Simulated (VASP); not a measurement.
Input of a VASP 6.6.1 run:

The input INCAR:

```
  ALGO = Normal
  EDIFF = 1E-6
  ENCUT = 500
  GGA = PE
  GGA_COMPAT = False
  ISIF = 2
  ISMEAR = 0
  LASPH = True
  LCHARG = True
  LELF = True
  LREAL = False
  LVHAR = True
  LWAVE = False
  NBANDS = 11
  NELM = 120
  PREC = Accurate
  SIGMA = 0.02
```

The input KPOINTS:

```
k-points
0
Gamma
  8 8 8
```

The input POSCAR:

```
AlAs
1.0
    0.0000000000      2.8639378912      2.8639378912
    2.8639378912      0.0000000000      2.8639378912
    2.8639378912      2.8639378912      0.0000000000
Al As
1 1
Direct
    0.0000000000      0.0000000000      0.0000000000
    0.2500000000      0.2500000000      0.2500000000
```

Potentials or basis: VASP PAW PBE potentials, release 64 (Al, As).

Launch:

```sh
$ cat potpaw_PBE.64/Al/POTCAR potpaw_PBE.64/As/POTCAR > POTCAR
$ mpirun -np 1 vasp_std > vasp.out
```

**Question.** Predict the band gap on the k mesh.

**Answer.** 1.49 eV (least direct gap 1.78 eV).

**Question.** Estimate the pressure.

**Answer.** 0.2 GPa.

A k mesh can miss the band edges.

The PBE single point behind this (2 atoms in its input) took 14 s of wall time on one MPI rank of Intel Xeon Platinum 8259CL (Skylake/Cascade Lake). The host was shared, so the time is rough.
